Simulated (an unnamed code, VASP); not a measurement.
# Au: VASP beside the unnamed code

File INCAR:

```
PREC     = Accurate       # precision mode
ENCUT    = 500            # plane-wave cutoff, eV
EDIFF    = 1E-7           # SCF threshold, eV
ISMEAR   = 0              # smearing method
SIGMA    = 0.1            # smearing width, eV
LREAL    = False          # projectors in reciprocal space
LASPH    = True           # aspherical terms in the spheres
NELM     = 120            # most SCF steps
ALGO     = Normal         # electronic algorithm
ISIF     = 3              # what is computed and relaxed
LWAVE    = False          # write WAVECAR
LCHARG   = False          # write CHGCAR
GGA      = PE             # functional
IBRION   = 2              # ionic algorithm
NSW      = 90             # ionic steps
EDIFFG   = -0.0325        # ionic threshold
GGA_COMPAT= False        
NELMIN   = 4
```

File KPOINTS:

```
Automatic mesh
0
Gamma
  6 6 6
```

POSCAR

```
Au
1.0
    3.1224362699      0.0000000000      0.0000000000
    0.0000000000      3.1224362699      0.0000000000
    0.0000000000      0.0000000000      3.1224362699
Au
1
Direct
    0.5000000000      0.5000000000      0.5000000000
```

Input for the unnamed code:

```yaml
crystal:
  lattice:
    - [3.1224362699, 0.0, 0.0]
    - [0.0, 3.1224362699, 0.0]
    - [0.0, 0.0, 3.1224362699]
  atoms:
    - { symbol: Au, position: [0.5, 0.5, 0.5] }
basis:
  ecutwfc: 420
kpoints:
  mp_grid: { grid: [6, 6, 6] }
hamiltonian:
  xc: pbe
scf:
  occupations: { method: gaussian, width: 0.1 }
output:
  forces: true
  stress: true
  eigenvalues: true
relax:
  adjacent_minimum: "off"
  f_tol: 0.0325
  max_steps: 70
  cell: { stress_tol: 0.24 }
```

Alike in both runs: task relaxation of cell and atoms; functional PBE; k mesh 6 × 6 × 6; occupations gaussian, width 0.1 eV; no spin polarisation.

|  | VASP | unnamed code |
| --- | --- | --- |
| version | VASP 6.6.1 | unnamed code |
| potentials or method | VASP PAW PBE potentials, release 64 (Au), cutoff 500 eV | scalar-relativistic, plane waves, PAW |
| valence electrons in the cell | 11 | 19 |

```csv
,VASP,unnamed code,unnamed code less VASP
"gap on the k mesh at the Fermi level, each at its own relaxed structure (eV)",none,none,-
relaxed volume (Å³/atom),20.40,20.40,-0.003
relaxed cell length with the largest relative difference (Å),2.733,2.732,-0.0001
```

A gap of «none» marks a metal or a gap that the smearing closes. VASP's potentials hold 11 valence electrons a cell and the unnamed code's 19, so a difference there can come from the potentials and not from the codes.

Spin-orbit coupling is off throughout. Noted on VASP's run: the volume moved by over 15 %.

Cost of the runs:

- unnamed code: 2.9 s of wall time on 2 threads of an Arm Neoverse V2, started by `dft run input.yaml --threads 2 --pin off --max-ram 5120MiB --backend cpu --events-out ev --progress --plain --runs-dir out`.

Each time is that of a single run on a shared host, so it is rough. The unnamed code's time covers its whole relaxation, of 7 steps. The unnamed code was a development build. These times show the scale of the cost.
